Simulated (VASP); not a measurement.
InSb, 12 atoms in the cell. It takes space group F-43m (No. 216, cubic). Conventional cell: a = 6.520 Å, b = 6.520 Å, c = 6.520 Å, α = 90.00°, β = 90.00°, γ = 90.00°. In (site symmetry -43m) has 4 Sb at 2.82 Å within 3.7 Å. Sb (site symmetry -43m) has 4 In at 2.82 Å within 3.7 Å. 

* Program: VASP 6.6.1
* Task: single point
* Functional: PBEsol
* Potentials or basis: VASP PAW PBE potentials, release 64 (In_d, Sb)
* Cutoff: 520 eV
* k mesh: 8 × 4 × 4
* Occupations: gaussian, width 0.1 eV
* Spin: no spin polarisation
* Dipole correction: no
* Further INCAR settings: ALGO = Fast; EDIFF = 1e-07; NBANDS = 66

Potentials or basis: VASP PAW PBE potentials, release 64 (In_d, Sb).

Launch:

```bash
$ cat potpaw_PBE.64/In_d/POTCAR potpaw_PBE.64/Sb/POTCAR > POTCAR
$ mpirun -np 1 vasp_std > vasp.out
```

Hardware: 1 thread of Oxide Virtual Turin-like Processor (shared host).

Problem. How long does it take, and how much memory?

Solution. It took 54 min on 1 thread of Oxide Virtual Turin-like Processor, on a shared host, peak memory 1.1 GiB. Counts: scf iterations 26, k points 50.
